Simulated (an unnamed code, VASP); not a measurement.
This is a calculation of InP for VASP 6.6.1.

File POSCAR:

```
InP
1.0
    0.0000000000      2.9690636329      2.9690636329
    2.9690636329      0.0000000000      2.9690636329
    2.9690636329      2.9690636329      0.0000000000
In P
1 1
Direct
    0.0000000000      0.0000000000      0.0000000000
    0.7500000000      0.7500000000      0.7500000000
```

The input INCAR.step1:

```
PREC = Accurate ; ENCUT = 520
EDIFF = 1E-5 ; ISMEAR = -1
SIGMA = 0.05 ; LREAL = F
LASPH = T ; NELM = 60
ALGO = Normal ; ISIF = 2
LWAVE = T ; LCHARG = F
GGA = PE ; NBANDS = 16
```

File INCAR.step2:

```
PREC = Accurate ; ENCUT = 520
EDIFF = 1E-6 ; ISMEAR = -1
SIGMA = 0.05 ; LREAL = F
LASPH = T ; NELM = 60
ALGO = Normal ; ISIF = 2
LWAVE = F ; LCHARG = F
METAGGA = R2SCAN ; LHFCALC = T
AEXX = 0.1 ; LMIXTAU = T
PRECFOCK = Normal ; ISTART = 1
NBANDS = 16
```

File KPOINTS:

```
Automatic mesh
0
Gamma
  4 4 4
```

Potentials or basis: VASP PAW PBE potentials, release 64 (In_d, P).

The run is started by

```console
$ cat potpaw_PBE.64/In_d/POTCAR potpaw_PBE.64/P/POTCAR > POTCAR
$ cp INCAR.step1 INCAR
$ mpirun -np 1 vasp_std > vasp.out
$ cp INCAR.step2 INCAR
$ mpirun -np 1 vasp_std > vasp.out
```

Question: Translate it to the unnamed code. Potentials there: unnamed-code PAW.

Answer: As run (the cutoff follows the program's own potentials):

The input input.yaml:

```yaml
crystal:
  lattice:
    - [0.0, 2.9690636329, 2.9690636329]
    - [2.9690636329, 0.0, 2.9690636329]
    - [2.9690636329, 2.9690636329, 0.0]
  atoms:
    - { symbol: In, position: [0.0, 0.0, 0.0] }
    - { symbol: P, position: [0.75, 0.75, 0.75] }
hamiltonian:
  xc: r2scanh
  pseudopotentials: { kind: paw }
kpoints:
  mp_grid: { grid: [4, 4, 4] }
scf:
  occupations: { method: fermi_dirac, width: 0.05 }
output:
  forces: true
  stress: true
  eigenvalues: true
```

Potentials or basis: unnamed-code PAW.

Launch:

```bash
$ dft run input.yaml --threads 2 --pin off --max-ram 5632MiB --backend cpu --events-out ev --progress --plain --runs-dir out
```

Both were run:

|  | VASP | unnamed code | unnamed code less VASP |
| --- | --- | --- | --- |
| gap on the k mesh at the Fermi level (eV) | 1.45 | 1.42 | -0.027 |
| least direct gap on the mesh (eV) | 1.45 | 1.42 | -0.027 |
| pressure (GPa) | -1.6 | -1.4 | +0.21 |

VASP's potentials were made for PBE, not for r2SCANh.

The k mesh is coarse, so the values compare programs but aren't converged.

Time and hardware:

|  | VASP | unnamed code |
| --- | --- | --- |
| wall time | not given | 12 s |
| run on | 1 core | 2 threads |
| processor | AMD EPYC 7R13 (Zen 3) | Arm Neoverse V1 |
| launch command | `mpirun -np 1 vasp_std > vasp.out` | `dft run input.yaml --threads 2 --pin off --max-ram 5632MiB --backend cpu --events-out ev --progress --plain --runs-dir out` |

Each time is that of a single run on a shared host, so it is rough. A run may also have computed things that aren't shown. The unnamed code was a development build.
